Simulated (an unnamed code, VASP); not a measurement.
## One calculation of InGaAs2, two programs

```
CELL_PARAMETERS angstrom
3.70473 0.00000 0.00000
0.00000 3.70473 0.00000
0.00000 0.00000 5.38497
ATOMIC_POSITIONS crystal
In 0.00000 0.00000 0.50000
Ga 0.50000 0.50000 0.00000
As 0.50000 0.00000 0.77347
As 0.00000 0.50000 0.22653
```

Alike in both runs: task single point; functional PBEsol; k mesh 12 × 12 × 8; occupations gaussian, width 0.1 eV; no spin polarisation.

|  | VASP | unnamed code |
| --- | --- | --- |
| version | VASP 6.6.1 | unnamed code |
| potentials or method | VASP PAW PBE potentials, release 64 (In_d, Ga_d, As) | scalar-relativistic, plane waves, PAW |
| plane-wave cutoff (eV) | 520 | 420 |
| valence electrons in the cell | 36 | 56 |

|  | VASP | unnamed code | unnamed code less VASP |
| --- | --- | --- | --- |
| gap on the k mesh at the Fermi level (eV) | 0.52 | 0.53 | +0.016 |
| least direct gap on the mesh (eV) | 1.02 | 1.03 | +0.013 |

VASP's potentials were made for PBE, not for PBEsol. VASP's potentials hold 36 valence electrons a cell and the unnamed code's 56, so a difference there can come from the potentials and not from the codes.

Time and hardware:

|  | VASP | unnamed code |
| --- | --- | --- |
| wall time | not given | 88 s |
| run on | 1 core | 1 thread |
| processor | Intel Xeon Platinum 8488C (Sapphire Rapids) | AMD EPYC (Zen 3) |
| launch command | `mpirun -np 1 vasp_std > vasp.out` | `dft run input.yaml --threads 1 --pin off --max-ram 2560MiB --backend cpu --events-out ev --progress --plain --runs-dir out` |

Each time is that of a single run on a host shared with other jobs, which can slow it. A time includes anything else that the run computed. The unnamed code was a development build.
